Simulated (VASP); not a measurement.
# Rb3Ag12Se8 (a cell with a defect) in VASP: single point with LDA

Aim: the single point of Rb3Ag12Se8 (a cell with a defect) with LDA.

Everything below comes from runs of VASP 6.6.1. Logs are shortened: lines on timing, memory, paths and dates and some standing lists are left out, and cuts for length are marked.

**1. The cell of the first run**

The cell holds a defect, 23 atoms: a = 8.747 Å, b = 8.549 Å, c = 8.787 Å, α = 66.92°, β = 90.00°, γ = 104.82°.

**2. Single point, LDA**

Contents of INCAR:

```
  ALGO = Normal
  EDIFF = 1E-7
  ENCUT = 520
  ISIF = 2
  ISMEAR = -1
  LASPH = T
  LCHARG = F
  LREAL = Auto
  LWAVE = F
  NBANDS = 120
  NELM = 100
  PREC = Accurate
  SIGMA = 0.05
```

Contents of KPOINTS:

```
k-points
0
Gamma
  2 2 2
```

Contents of POSCAR:

```
Rb3Ag12Se8
1.0
   -0.0000002600      8.7474980000     -0.0000001200
    8.2641720700     -2.1868742500      0.0000000300
    3.5628630000      0.0000000000     -8.0324830000
Ag Se Rb
12 8 3
Direct
    0.0207567992      0.1587069121      0.5960730950
    0.5037171309      0.9287852720      0.3806502880
    0.2773967495      0.1496398395      0.3869036475
    0.2150870810      0.8026231097      0.6347520435
    0.3640674371      0.3836161031      0.5430746592
    0.1164572790      0.5593713562      0.4744173132
    0.5208489530      0.1008623038      0.6049785528
    0.9679043636      0.9108660384      0.4042304118
    0.7985946975      0.1932020183      0.3577539984
    0.7121317996      0.8212788152      0.6345376566
    0.7972452930      0.3686264108      0.5796554957
    0.6660285882      0.6520588657      0.4097590919
    0.2442916840      0.0307091352      0.7652226555
    0.2289471862      0.9010280556      0.2663521354
    0.1092981764      0.3850900799      0.2890965345
    0.4202244055      0.6229782744      0.6603567002
    0.7542157691      0.0310099823      0.7829243972
    0.7586373720      0.9855728531      0.1976746093
    0.5937200916      0.3937767860      0.3107523465
    0.9083653664      0.6098175172      0.6845563083
    0.3309136443      0.2790048134      0.9817529609
    0.4337471119      0.7506691314      0.0515964952
    0.9320395841      0.7214243789      0.0447328566
```

Potentials or basis: VASP PAW LDA potentials, release 64 (Ag, Se, Rb_sv).

Run with:

```console
$ cat potpaw_LDA.64/Ag/POTCAR potpaw_LDA.64/Se/POTCAR potpaw_LDA.64/Rb_sv/POTCAR > POTCAR
$ mpirun -np 1 vasp_std > vasp.out
```

OUTCAR:

```text
EDIFF = 1E-7
   ENCUT = 520
   ISIF = 2
   ISMEAR = -1
   LASPH = T
   LREAL = Auto
   NELM = 100
   PREC = Accurate

 ion  position               nearest neighbor table
   1  0.021  0.159  0.596-  17 2.57  15 2.60  13 2.66   9 2.84   3 2.94  11 2.94   6 3.04   5 3.05
                             8 3.14  10 3.31  23 4.13  21 4.61
   2  0.504  0.929  0.381-  18 2.57  14 2.60  16 2.72   7 2.87  10 2.90   9 2.91  12 2.99   4 3.04
                             3 3.08  22 3.75  21 4.20
   3  0.277  0.150  0.387-  15 2.67  14 2.67   5 2.80   4 2.82   7 2.87  19 2.90   8 2.91   1 2.94
                            13 3.06   2 3.08  21 3.28  22 4.64
   4  0.215  0.803  0.635-  13 2.58  16 2.60  20 2.70   3 2.82   6 2.90  14 3.00   8 3.03   2 3.04
                             7 3.12  22 4.05  23 4.09  21 4.69
   5  0.364  0.384  0.543-  16 2.57  13 2.79   3 2.80  19 2.83   6 2.88  12 2.90   7 2.95   1 3.05
                            15 3.15  21 3.59  22 4.16
   6  0.116  0.559  0.474-  15 2.59  14 2.68  11 2.79  20 2.82   5 2.88   4 2.90   1 3.04  16 3.16
                             8 3.41  23 3.98  22 4.13
   7  0.521  0.101  0.605-  13 2.61  17 2.62  19 2.73  11 2.81   3 2.87   2 2.87   5 2.95   9 2.99
                             4 3.12  10 3.18  22 3.82  21 4.61
   8  0.968  0.911  0.404-  18 2.60  14 2.62  20 2.70  10 2.76   3 2.91  12 2.97   4 3.03   9 3.04
                             1 3.14   6 3.41  23 4.06  21 4.42
   9  0.799  0.193  0.358-  18 2.63  19 2.71  15 2.72   1 2.84  11 2.89   2 2.91   7 2.99   8 3.04
[... 11 lines left out ...]
  15  0.109  0.385  0.289-   6 2.59   1 2.60   3 2.67   9 2.72   5 3.15  22 3.54  23 3.57  21 3.83

  16  0.420  0.623  0.660-   5 2.57   4 2.60  10 2.63   2 2.72  12 2.97  21 3.09   6 3.16  22 3.99

  17  0.754  0.031  0.783-  10 2.56   1 2.57   7 2.62  11 2.66  22 3.36  23 3.47
  18  0.759  0.986  0.198-   2 2.57   8 2.60   9 2.63  12 2.63  22 3.59  23 3.65
  19  0.594  0.394  0.311-  12 2.61   9 2.71   7 2.73   5 2.83   3 2.90  11 2.93  23 3.56  22 3.63
                            21 3.96
  20  0.908  0.610  0.685-  11 2.55   4 2.70   8 2.70  10 2.72   6 2.82  12 3.19  23 3.64
  21  0.331  0.279  0.982-  16 3.09  14 3.11   3 3.28  13 3.32   5 3.59  15 3.83  19 3.96  22 4.19
                             2 4.20   8 4.42   1 4.61   7 4.61  22 4.64   4 4.69  23 4.96
  22  0.434  0.751  0.052-  17 3.36  14 3.39  13 3.48  15 3.54  18 3.59  19 3.63  12 3.68   2 3.75
                             7 3.82  16 3.99   4 4.05   6 4.13  10 4.15   5 4.16  21 4.19  23 4.33
  23  0.932  0.721  0.045-  13 3.42  17 3.47  19 3.56  15 3.57  14 3.63  20 3.64  18 3.65  12 3.72
                             6 3.98  10 3.98   8 4.06   4 4.09   9 4.11   1 4.13  22 4.33  22 4.43

  LATTYP: Found a triclinic cell.
 ALAT       =    19.5777848873
 B/A-ratio  =     1.0903423691
 C/A-ratio  =     1.1847236014
 COS(alpha) =     0.0039194406
 COS(beta)  =     0.6576895085
 COS(gamma) =     0.7534753679

  Lattice vectors:

 A1 = (  -3.5628624800, -17.4949960000,   8.0324832400)
 A2 = (   8.2641725900, -19.6818702500,   0.0000002700)
[... 167 lines left out ...]
   EFERMI =   0.00;   METHOD = LEGACY
   ISMEAR =    -1;   SIGMA  =   0.05  broadening in eV -4-tet -1-fermi 0-gaus
   EFERMI_NEDOS =   21; number of points for ismear=-14 and -15
   IALGO  =     38    algorithm
   IMIX   =      4    mixing-type and parameters
     AMIX     =   0.40;   BMIX     =  1.00
     AMIX_MAG =   1.60;   BMIX_MAG =  1.00
  volume/ion in A,a.u.               =      25.25       170.37
  Fermi-wavevector in a.u.,A,eV,Ry     =   1.160791  2.193576 18.332969  1.347435
  Thomas-Fermi vector in A             =   2.297370
   LORBIT       =      0    0 simple, 1 ext, 2 COOP (PROOUT), +10 PAW based schemes
   GGA     = CA    functional components
   LHFCALC =     F    Hartree Fock is set to
   AEXX    =    0.0000 exact exchange contribution
   IVDW    =     0    specifies the selected vdW correction
   LEPSILON=     F    determine dielectric tensor
   LRPA    =     F    only Hartree local field effects (RPA)
 non-spin polarized calculation
  energy-cutoff  :      520.00
  volume of cell :      580.67
 maximum number of plane-waves:     15676
 NGX is ok and might be reduce to    70

 number of electron     207.0000001 magnetization

 Free energy of the ion-electron system (eV)
  ---------------------------------------------------
  ext. energy  EPLUGINS =         0.00000000
  ---------------------------------------------------
  free energy    TOTEN  =       -87.86004764 eV

  energy without entropy =      -87.80301476  energy(sigma->0) =      -87.83153120

 E-fermi :   3.5273     XC(G=0):  -9.7284

 val. band max:        3.5054364872   @ k =   0.0000   0.5000   0.0000
 cond. band min:       3.5996876752   @ k =   0.0000   0.0000   0.0000
 fundamental gap:      0.0942511879
 Fermi energy:         3.5272549693

 k-point     1 :       0.0000    0.0000    0.0000
  band No.  band energies     occupation
      1     -23.1130      2.00000
      2     -23.0465      2.00000
      3     -23.0432      2.00000
      4      -9.5598      2.00000
      5      -9.3391      2.00000
      6      -9.2930      2.00000
[... 933 lines left out ...]
    114       7.2349      0.00000
    115       7.3840      0.00000
 [bands above 115 left out]

------------------------ aborting loop because EDIFF is reached ----------------------------------------

  FORCE on cell =-STRESS in cart. coord.  units (eV):
  Direction    XX          YY          ZZ          XY          YZ          ZX
  --------------------------------------------------------------------------------------
  -------------------------------------------------------------------------------------
  Total       -7.6161756     -8.3169952      0.4683963      0.5342480      0.3730913      2.0013393
  in kB      -21.0142802    -22.9479565      1.2923824      1.4740782      1.0294203      5.5220241
  external PRESSURE =     -14.2232847 kB  Pullay stress =       0.0000000 kB

 VOLUME and BASIS-vectors are now :
 -----------------------------------------------------------------------------
  energy-cutoff  :      520.00
  volume of cell :      580.67
      direct lattice vectors                 reciprocal lattice vectors
    -0.000000260  8.747498000 -0.000000120     0.030251061  0.114318404  0.013418066
     8.264172070 -2.186874250  0.000000030     0.121004258  0.000000004  0.053672270
     3.562863000  0.000000000 -8.032483000     0.000000000 -0.000000002 -0.124494506

 POSITION                                       TOTAL-FORCE (eV/Angst)
 -----------------------------------------------------------------------------------
      3.43531     -0.16550     -4.78795        -0.011101     -0.006886     -0.003766
      9.03185      2.37513     -3.05757         0.000641      0.003678     -0.000464
      2.61513      2.09928     -3.10780        -0.006447      0.018991      0.002517
      8.89455      0.12624     -5.09864        -0.018702     -0.011752     -0.000896
      5.10517      2.34576     -4.36224        -0.006551     -0.004405      0.003065
      6.31303     -0.20456     -3.81075         0.022445      0.001404      0.002324
[... 15 lines left out ...]
      6.38749      2.15258     -0.41445        -0.008697     -0.002264      0.004664
      6.12135      6.57535     -0.35932        -0.005606      0.003024     -0.001801
 -----------------------------------------------------------------------------------
    total drift:                               -0.009743     -0.020905     -0.000668

  FREE ENERGIE OF THE ION-ELECTRON SYSTEM (eV)
  ---------------------------------------------------
  free  energy   TOTEN  =       -87.8600476389 eV

  energy  without entropy=      -87.8030147649  energy(sigma->0) =      -87.83153120
```

OSZICAR:

```text
N       E                     dE             d eps       ncg     rms          rms(c)
DAV:   1     0.139074512835E+04    0.13907E+04   -0.96522E+04  1920   0.157E+03
DAV:   2     0.120528535140E+02   -0.13787E+04   -0.13278E+04  2088   0.335E+02
DAV:   3    -0.902135444088E+02   -0.10227E+03   -0.10064E+03  2344   0.826E+01
DAV:   4    -0.929705502593E+02   -0.27570E+01   -0.27414E+01  2168   0.138E+01
DAV:   5    -0.931482374722E+02   -0.17769E+00   -0.17760E+00  3072   0.259E+00    0.231E+01
DAV:   6    -0.877998345892E+02    0.53484E+01   -0.22064E+01  2152   0.230E+01    0.182E+01
DAV:   7    -0.880099501395E+02   -0.21012E+00   -0.60566E+00  2048   0.592E+00    0.101E+01
DAV:   8    -0.878781696113E+02    0.13178E+00   -0.52184E-01  2120   0.299E+00    0.161E+00
DAV:   9    -0.878589245943E+02    0.19245E-01   -0.14924E-01  2056   0.190E+00    0.444E-01
DAV:  10    -0.878594247342E+02   -0.50014E-03   -0.20403E-02  2288   0.439E-01    0.267E-01
DAV:  11    -0.878598111073E+02   -0.38637E-03   -0.25326E-03  2176   0.188E-01    0.118E-01
DAV:  12    -0.878600030732E+02   -0.19197E-03   -0.48515E-04  2616   0.792E-02    0.362E-02
DAV:  13    -0.878600297517E+02   -0.26679E-04   -0.61979E-05  2192   0.262E-02    0.204E-02
DAV:  14    -0.878600450362E+02   -0.15285E-04   -0.29564E-05  2160   0.183E-02    0.109E-02
DAV:  15    -0.878600472886E+02   -0.22524E-05   -0.57894E-06  2184   0.927E-03    0.372E-03
DAV:  16    -0.878600475988E+02   -0.31024E-06   -0.11868E-06  2248   0.316E-03    0.182E-03
DAV:  17    -0.878600476389E+02   -0.40036E-07   -0.19195E-07  1384   0.157E-03
   1 F= -.87860048E+02 E0= -.87831531E+02  d E =-.570329E-01
```

stdout:

```text
POSCAR found type information on POSCAR AgSeRb
 POSCAR found :  3 types and      23 ions
 scaLAPACK will be used
 LDA part: xc-table for (Slater(with rela. corr.)+CA(PZ))
 , standard interpolation
 POSCAR, INCAR and KPOINTS ok, starting setup
 FFT: planning ... GRIDC
 FFT: planning ... GRID_SOFT
 FFT: planning ... GRID
 WAVECAR not read
 entering main loop
```

Wall time 22 min (1 thread of Intel Xeon 8481C, shared host); peak memory 0.72 GiB.

What came out:

| Property | Result |
| --- | --- |
| Free energy | -87.8600 eV |
| Pressure | -1.4 GPa |
| Largest force | 0.043 eV/Å |
| Band gap on the k mesh | zero (an odd number of electrons rules out a gap without spin polarisation) |

Forces in eV/Å, atoms in the order of the input:
```
Ag  -0.011 -0.007 -0.004
Ag   0.001  0.004  0.000
Ag  -0.006  0.019  0.003
Ag  -0.019 -0.012 -0.001
Ag  -0.007 -0.004  0.003
Ag   0.022  0.001  0.002
Ag  -0.006  0.013 -0.010
Ag  -0.009  0.006 -0.002
Ag   0.004  0.000 -0.001
Ag   0.002  0.008 -0.002
Ag  -0.010 -0.002  0.004
Ag   0.013 -0.008 -0.014
Se   0.006  0.000  0.010
Se  -0.013 -0.003 -0.021
Se  -0.003 -0.023  0.002
Se   0.028 -0.007  0.032
Se   0.002 -0.015  0.017
Se   0.012  0.011 -0.009
Se  -0.019  0.013 -0.011
Se   0.024  0.001  0.007
Rb   0.003  0.003 -0.009
Rb  -0.009 -0.002  0.005
Rb  -0.006  0.003 -0.002
```

Levels at points of the mesh, in eV from the Fermi level:
```
           k point  band 102  band 103  band 104  band 105  band 106  band 107
(0.00, 0.00, 0.00)     -0.14     -0.03      0.07      0.20      1.69      1.89
(0.50, 0.00, 0.00)     -0.37     -0.33     -0.14      1.00      1.31      2.22
(0.00, 0.50, 0.00)     -0.28     -0.19     -0.02      1.15      1.31      2.00
(0.50, 0.50, 0.00)     -0.66     -0.48     -0.35      1.19      1.59      1.86
(0.00, 0.00, 0.50)     -0.26     -0.05      0.11      1.17      1.56      1.94
(0.50, 0.00, 0.50)     -0.65     -0.29     -0.21      1.53      1.82      2.34
(0.00, 0.50, 0.50)     -0.28     -0.08      0.10      1.34      1.75      1.84
(0.50, 0.50, 0.50)     -0.72     -0.36     -0.25      1.66      1.93      2.00
```

Caveat: the k points lie up to 0.42 Å⁻¹ apart, too coarse for converged energies and pressures of a metal.

The gap in the log of VASP goes by the Fermi energy; the results here count the filled bands.